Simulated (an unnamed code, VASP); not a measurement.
## One calculation of RbZnCl3, two programs

```xyz
5
Lattice="4.9381 -0.1235 0.0000 -0.1235 4.9381 0.0000 0.0000 0.0000 4.9381" Properties=species:S:1:pos:R:3 pbc="T T T"
Rb    0.0000    0.0000    0.0000
Zn    2.4073    2.4073    2.4690
Cl    2.4073    2.4073    0.0000
Cl    2.4690   -0.0617    2.4690
Cl   -0.0617    2.4690    2.4690
```

Change from the starting cell: shear_xy strain -5.0%.

Alike in both runs: task single point; functional HSE06; k mesh 4 × 4 × 4; no spin polarisation.

|  | VASP | unnamed code |
| --- | --- | --- |
| version | VASP 6.6.1 | unnamed code |
| potentials or method | VASP PAW PBE potentials, release 64 (Rb_sv, Zn, Cl) | plane waves, PAW |
| plane-wave cutoff (eV) | 520 | 420 |
| occupations | gaussian, width 0.01 eV | fixed |
| valence electrons in the cell | 42 | 42 |

```csv
,VASP,unnamed code,unnamed code less VASP
gap on the k mesh at the Fermi level (eV),2.88,2.90,+0.026
pressure (GPa),0.9,0.9,-0.03
"traceless stress, the component that is largest in VASP (GPa)",1.15,1.16,+0.005
```

The unnamed code's warnings: stress exchange threshold loose, stress scf threshold loose.
